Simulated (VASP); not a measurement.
Input of a VASP 6.6.1 run:

The input POSCAR:

```
TiS2
1.0
    3.4106015645      0.0000000000      0.0000000000
   -1.7053007822      2.9536675970      0.0000000000
    0.0000000000      0.0000000000      5.7387202995
Ti S
1 2
Direct
    0.0000000000      0.0000000000      0.0000000000
    0.3333333333      0.6666666667      0.2449123136
    0.6666666667      0.3333333333      0.7550876864
```

The input INCAR.step1:

```
  PREC = Accurate
  ENCUT = 400
  EDIFF = 1E-5
  ISMEAR = -1
  SIGMA = 0.02
  LREAL = F
  LASPH = T
  NELM = 120
  ALGO = Normal
  ISIF = 2
  LWAVE = T
  LCHARG = F
  NBANDS = 19
  GGA = PE
  GGA_COMPAT = F
```

INCAR.step2

```
  PREC = Accurate
  ENCUT = 400
  EDIFF = 1E-6
  ISMEAR = -1
  SIGMA = 0.02
  LREAL = F
  LASPH = T
  NELM = 120
  ALGO = Normal
  ISIF = 2
  LWAVE = F
  LCHARG = F
  GGA = PE
  LHFCALC = T
  AEXX = 0.25
  PRECFOCK = Normal
  NBANDS = 19
  ISTART = 1
  GGA_COMPAT = F
```

KPOINTS

```
regular mesh
0
Gamma
  6 6 2
```

Potentials or basis: VASP PAW PBE potentials, release 64 (Ti_sv, S).

Run with:

```bash
$ cat potpaw_PBE.64/Ti_sv/POTCAR potpaw_PBE.64/S/POTCAR > POTCAR
$ cp INCAR.step1 INCAR
$ mpirun -np 1 vasp_std > vasp.out
$ cp INCAR.step2 INCAR
$ mpirun -np 1 vasp_std > vasp.out
```

Problem. What does it give for the band gap on the k mesh?

Solution. 1.27 eV (least direct gap 1.79 eV).

Problem. Predict the pressure.

Solution. -0.5 GPa.

Stress tensor (GPa, compression positive):
```
-0.69  0.00  0.00
 0.00 -0.69  0.00
 0.00  0.00 -0.15
```

Caveat: the k points lie up to 0.55 Å⁻¹ apart; the PAW data sets were made with another functional, which shifts forces and pressure a little; this functional lacks dispersion, which binds layers or chains, so the pressure and a relaxed spacing across them are unreliable. A k mesh can miss the band edges.

The PBE0 single point behind this (3 atoms in its input) took 27 min (wall time) on one MPI rank of virtual AMD Turin. The host was shared with other jobs, which can slow a run.
